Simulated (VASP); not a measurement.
# SiB17N18 (a cell with a defect): relaxation of the atoms with PBE

SiB17N18 (a cell with a defect):

```
CELL_PARAMETERS angstrom
7.49472 0.00000 0.00000
-3.74736 6.49062 0.00000
0.00000 0.00000 6.63570
ATOMIC_POSITIONS crystal
Si 0.11111 0.22222 0.25000
B 0.11111 0.55556 0.25000
B 0.11111 0.88889 0.25000
B 0.44444 0.22222 0.25000
B 0.44444 0.55556 0.25000
B 0.44444 0.88889 0.25000
B 0.77778 0.22222 0.25000
B 0.77778 0.55556 0.25000
B 0.77778 0.88889 0.25000
B 0.22222 0.11111 0.75000
B 0.22222 0.44444 0.75000
B 0.22222 0.77778 0.75000
B 0.55556 0.11111 0.75000
B 0.55556 0.44444 0.75000
B 0.55556 0.77778 0.75000
B 0.88889 0.11111 0.75000
B 0.88889 0.44444 0.75000
B 0.88889 0.77778 0.75000
N 0.11111 0.22222 0.75000
N 0.11111 0.55556 0.75000
N 0.11111 0.88889 0.75000
N 0.44444 0.22222 0.75000
N 0.44444 0.55556 0.75000
N 0.44444 0.88889 0.75000
N 0.77778 0.22222 0.75000
N 0.77778 0.55556 0.75000
N 0.77778 0.88889 0.75000
N 0.22222 0.11111 0.25000
N 0.22222 0.44444 0.25000
N 0.22222 0.77778 0.25000
N 0.55556 0.11111 0.25000
N 0.55556 0.44444 0.25000
N 0.55556 0.77778 0.25000
N 0.88889 0.11111 0.25000
N 0.88889 0.44444 0.25000
N 0.88889 0.77778 0.25000
```

```yaml
Program: VASP 6.6.1
Task: relaxation of the atoms
Functional: PBE
Potentials_or_basis: VASP PAW PBE potentials, release 64 (Si, B, N)
Cutoff: 520 eV
k_mesh: 3 × 3 × 3
Occupations: fermi-dirac, width 0.01 eV
Spin: no spin polarisation
Dipole_correction: no
Charge: 1
Further_INCAR_settings: LREAL = Auto; ALGO = Normal; EDIFF = 1e-06; IBRION = 2; EDIFFG = -0.03; NSW = 60; NELECT = 144.0
```

```yaml
Energy_gained_by_relaxing: 81.0 meV/atom
Ionic_steps: 11
Largest_force_after_relaxing: 0.005 eV/Å
```

Forces on the atoms (eV/Å):
```
Si   0.000  0.000  0.000
B    0.002  0.000  0.000
B    0.001  0.002  0.000
B   -0.001 -0.002  0.000
B   -0.002  0.000  0.000
B    0.000  0.000  0.000
B    0.001 -0.002  0.000
B    0.000  0.000  0.000
B   -0.001  0.002  0.000
B    0.001  0.000  0.000
B    0.000  0.001  0.000
B    0.002  0.001  0.000
B    0.000 -0.003  0.000
B    0.004  0.002  0.000
B   -0.002  0.001  0.000
B   -0.001  0.000  0.000
B   -0.004  0.002  0.000
B    0.000 -0.005  0.000
N    0.000  0.000  0.000
N   -0.002  0.003  0.000
N    0.002 -0.003  0.000
N    0.003  0.000  0.000
N    0.002  0.003  0.000
N    0.000  0.000  0.000
N   -0.003  0.000  0.000
N    0.000  0.000  0.000
N   -0.002 -0.003  0.000
N   -0.001  0.001  0.000
N    0.000 -0.001  0.000
N    0.004  0.003  0.000
N    0.000 -0.005  0.000
N   -0.004 -0.002  0.000
N   -0.004  0.003  0.000
N    0.001  0.001  0.000
N    0.004 -0.002  0.000
N    0.000  0.004  0.000
```

Step by step:
```csv
step,energy change (eV),largest force (eV/Å),pressure (GPa)
1,0.0000,12.9225,12.51
2,10.5314,14.0578,16.74
3,-2.5826,2.7648,9.22
4,-2.6107,2.6703,9.30
5,-2.6127,2.6367,9.34
6,-1.6087,5.4993,10.26
7,-2.8943,0.6214,9.24
8,-2.8950,0.6209,9.16
9,-2.9155,0.0521,9.18
10,-2.9150,0.0945,9.20
11,-2.9157,0.0052,9.19
```

Final structure:
```cif
data_structure
_symmetry_space_group_name_H-M 'P 1'
_symmetry_Int_Tables_number 1
_cell_length_a 7.4947
_cell_length_b 7.4947
_cell_length_c 6.6357
_cell_angle_alpha 90.000
_cell_angle_beta 90.000
_cell_angle_gamma 120.000
_cell_volume 322.80
loop_
_atom_site_label
_atom_site_type_symbol
_atom_site_fract_x
_atom_site_fract_y
_atom_site_fract_z
_atom_site_occupancy
Si1 Si 0.11111 0.22222 0.25000 1
B1 B 0.10979 0.56236 0.25000 1
B2 B 0.10979 0.88076 0.25000 1
B3 B 0.45257 0.22354 0.25000 1
B4 B 0.45257 0.56236 0.25000 1
B5 B 0.44444 0.88889 0.25000 1
B6 B 0.77097 0.22354 0.25000 1
B7 B 0.77778 0.55556 0.25000 1
B8 B 0.77097 0.88076 0.25000 1
B9 B 0.22284 0.11049 0.75000 1
B10 B 0.22284 0.44568 0.75000 1
B11 B 0.22243 0.77788 0.75000 1
B12 B 0.55545 0.11090 0.75000 1
B13 B 0.55578 0.44456 0.75000 1
B14 B 0.55545 0.77788 0.75000 1
B15 B 0.88765 0.11049 0.75000 1
B16 B 0.88878 0.44456 0.75000 1
B17 B 0.88878 0.77755 0.75000 1
N1 N 0.11111 0.22222 0.75000 1
N2 N 0.11112 0.55559 0.75000 1
N3 N 0.11112 0.88886 0.75000 1
N4 N 0.44447 0.22221 0.75000 1
N5 N 0.44447 0.55559 0.75000 1
N6 N 0.44444 0.88889 0.75000 1
N7 N 0.77774 0.22221 0.75000 1
N8 N 0.77778 0.55556 0.75000 1
N9 N 0.77774 0.88886 0.75000 1
N10 N 0.23392 0.09941 0.25000 1
N11 N 0.23392 0.46784 0.25000 1
N12 N 0.22306 0.77820 0.25000 1
N13 N 0.55514 0.11027 0.25000 1
N14 N 0.55608 0.44471 0.25000 1
N15 N 0.55514 0.77820 0.25000 1
N16 N 0.86549 0.09941 0.25000 1
N17 N 0.88863 0.44471 0.25000 1
N18 N 0.88863 0.77725 0.25000 1
```

Levels at points of the mesh, in eV from the Fermi level:
```tsv
k point	band 68	band 69	band 70	band 71	band 72	band 73	band 74	band 75	band 76	band 77
(0.00, 0.00, 0.00)	-1.49	-1.16	-1.16	-0.36	-0.31	3.87	3.95	4.07	4.61	4.61
```

Run time: 14 min on 1 × NVIDIA H100 80GB with 1 thread of AMD EPYC 7R13 Processor (Zen 3) (shared host), peak memory 1.5 GiB.

Caveat: the cell carries a net charge on a neutralising background, which shifts energy and pressure; the cell is charged against a uniform background, so pressure and absolute levels hang on convention.
